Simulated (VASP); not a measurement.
ReP: single point with r2SCAN

Crystal: ReP.

```
CELL_PARAMETERS angstrom
0.00000 2.41279 2.41279
2.41279 0.00000 2.41279
2.41279 2.41279 0.00000
ATOMIC_POSITIONS crystal
Re 0.50000 0.50000 0.50000
P 0.00000 0.00000 0.00000
```

```json
{
 "Program": "VASP 6.6.1",
 "Task": "single point",
 "Functional": "r2SCAN",
 "Potentials or basis": "VASP PAW PBE potentials, release 64 (Re, P)",
 "Cutoff": "520 eV",
 "k mesh": "12 × 12 × 12",
 "Occupations": "gaussian, width 0.05 eV",
 "Spin": "no spin polarisation"
}
```

| Quantity | Value |
| --- | --- |
| Pressure | 11.8 GPa |
| Band gap on the k mesh | zero (bands 6 and 7 overlap by 0.82 eV) |

Levels at points of the mesh, in eV from the Fermi level:
```csv
k point,band 4,band 5,band 6,band 7,band 8,band 9
"(0.00, 0.00, 0.00)",-3.27,-2.81,-2.81,-0.38,-0.38,-0.38
"(0.50, 0.00, 0.00)",-6.29,-0.26,-0.26,0.74,3.71,6.58
"(0.50, 0.50, 0.00)",-2.84,-2.84,-1.54,0.59,0.59,0.67
```

It took 63 s on 1 thread of Intel(R) Xeon(R) 6975P-C (Granite Rapids), on a shared host, peak memory 0.19 GiB.

Caveat: the cell stands under pressure; the PAW data sets were made with another functional, which shifts forces and pressure a little; spin-orbit coupling is left out, which moves the levels of the heavy elements.
